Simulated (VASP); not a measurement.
Here is a VASP 6.6.1 calculation.

POSCAR

```
Al15N15O
1.0
    6.2595139128      0.0000000578      0.0000000000
   -3.1297570064      5.4208980350      0.0000000000
    0.0000000000      0.0000000000     10.0348065929
Al O N
15 1 15
Direct
    0.3278132277      0.1711629180      0.2515751016
    0.3275126723      0.1712930247      0.7507968260
    0.1631916049      0.3355255509      0.9993389519
    0.3451915778      0.6812959606      0.2445993458
    0.1808955972      0.8504441047      0.5022411625
    0.3289555594      0.6571337862      0.7496087600
    0.1672972490      0.8359597377      1.0006126037
    0.8174578882      0.1537854249      0.2443457441
    0.6486094827      0.3179076534      0.5020462069
    0.8415588369      0.1696675748      0.7497291617
    0.6627950196      0.3316195836      1.0005985059
    0.8350267926      0.6641688819      0.2468237638
    0.6881918235      0.8109564066      0.5163661549
    0.8386167704      0.6600798316      0.7527788600
    0.6672585188      0.8314187848      0.9945406424
    0.3285928003      0.1704040557      0.4355658603
    0.1609801460      0.3377014283      0.1984551871
    0.3299938504      0.1687113300      0.9429895494
    0.1663786289      0.3323179440      0.6969153395
    0.4276494209      0.7983120580      0.4246782996
    0.1681208279      0.8378597798      0.1905590557
    0.3311037798      0.6704534317      0.9423433940
    0.1723637387      0.8349302452      0.6886756852
    0.6998902548      0.0706633453      0.4240645472
    0.6611002378      0.3311597290      0.1905218819
    0.8280876040      0.1675511990      0.9424209975
    0.6637845344      0.3260391506      0.6885641167
    0.8462730836      0.6526256485      0.4393219714
    0.6724041208      0.8265867885      0.1821452701
    0.8340644466      0.6646541419      0.9400924085
    0.6719892800      0.8264193443      0.6983938803
```

The input INCAR.step1:

```
PREC     = Accurate       # precision mode
ENCUT    = 520            # plane-wave cutoff, eV
ISMEAR   = -1             # smearing method
SIGMA    = 0.01           # smearing width, eV
LREAL    = Auto         
LASPH    = T              # aspherical terms in the spheres
NELM     = 60             # most SCF steps
NBANDS   = 84             # bands
GGA      = PE             # functional
ALGO     = Normal         # electronic algorithm
EDIFF    = 1E-4           # SCF threshold, eV
LWAVE    = T              # write WAVECAR
LCHARG   = F              # write CHGCAR
```

The input INCAR.step2:

```
PREC     = Accurate       # precision mode
ENCUT    = 520            # plane-wave cutoff, eV
EDIFF    = 1E-7           # SCF threshold, eV
ISMEAR   = -1             # smearing method
SIGMA    = 0.01           # smearing width, eV
LREAL    = Auto         
LASPH    = T              # aspherical terms in the spheres
NELM     = 60             # most SCF steps
ALGO     = Normal         # electronic algorithm
ISIF     = 2              # what is computed and relaxed
LWAVE    = F              # write WAVECAR
LCHARG   = T              # write CHGCAR
METAGGA  = R2SCAN         # meta-GGA
LMIXTAU  = T            
LELF     = T              # ELF
LVHAR    = T            
NBANDS   = 84             # bands
ISTART   = 1
```

KPOINTS

```
Automatic mesh
0
Gamma
  1 1 1
  0.25 0.25 0.25
```

Potentials or basis: VASP PAW PBE potentials, release 64 (Al, O, N).

Command:

```console
$ cat potpaw_PBE.64/Al/POTCAR potpaw_PBE.64/O/POTCAR potpaw_PBE.64/N/POTCAR > POTCAR
$ cp INCAR.step1 INCAR
$ mpirun -np 1 vasp_std > vasp.out
$ cp INCAR.step2 INCAR
$ mpirun -np 1 vasp_std > vasp.out
```

(1) Predict the pressure.

(2) Estimate the band gap on the k mesh.

(3) What does it give for the largest force?

## Answers

(1) -4.5 GPa.

(2) 2.91 eV.

(3) 0.491 eV/Å.

Caveat: the k points lie up to 0.58 Å⁻¹ apart; the PAW data sets were made with another functional, which shifts forces and pressure a little.

Time and hardware: the r2SCAN single point behind this (31 atoms in its input) needed 41 min on one MPI rank of Intel Xeon 8259CL. The host was shared with other jobs.
